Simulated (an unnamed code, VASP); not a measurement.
## GdTiO in VASP and in the unnamed code

```
Gd Ti O
1.0
     3.35472    0.00000    0.00000
    -1.67736    2.90527    0.00000
     0.00000    0.00000    6.03456
Gd Ti O
1 1 1
Direct
  0.00000 0.00000 0.00000
  0.66667 0.33333 0.50000
  0.33333 0.66667 0.50000
```

Change from the starting cell: species swapped into the BaGaSi type (P-6m2, No. 187).

Alike in both runs: functional PBE; k mesh 18 × 18 × 8; occupations gaussian, width 0.1 eV; collinear spin.

The unnamed code relaxed the structure, and its values are those at the end. VASP's run is a single point on that final structure, the one shown.

```csv
,VASP,unnamed code
version,VASP 6.6.1,unnamed code
potentials or method,"VASP PAW PBE potentials, release 64 (Gd, Ti_sv, O)","scalar-relativistic, plane waves, PAW"
plane-wave cutoff (eV),520,420
valence electrons in the cell,36,36
```

```csv
,VASP,unnamed code,unnamed code less VASP
gap on the k mesh at the Fermi level (eV),none,none,-
pressure (GPa),0.3,0.0,-0.28
net moment per atom (μB),2.54,2.54,0.000
size of the moment on the site where the two differ most (μB),6.97,7.26,+0.289
```

Site moments also hang on the region over which each program counts them. A gap of «none» marks a metal or a gap that the smearing closes. With one functional, cell and mesh, what is left measures potentials, basis and numerics. The unnamed code's warnings: given moment on shells.

Spin-orbit coupling is off throughout.

Cost of the runs:

|  | VASP | unnamed code |
| --- | --- | --- |
| wall time | not given | 19 min |
| run on | 1 core | 1 thread |
| processor | virtual AMD Turin | Intel Xeon at 2.5 GHz (Skylake/Cascade Lake) |
| launch command | `mpirun -np 1 vasp_std > vasp.out` | `dft run input.yaml --threads 1 --pin off --max-ram 2560MiB --backend cpu --events-out ev --progress --plain --runs-dir out` |

Each time is that of a single run on a shared host, so it is rough. The unnamed code's time covers its whole relaxation, of 4 steps. The unnamed code was a development build.
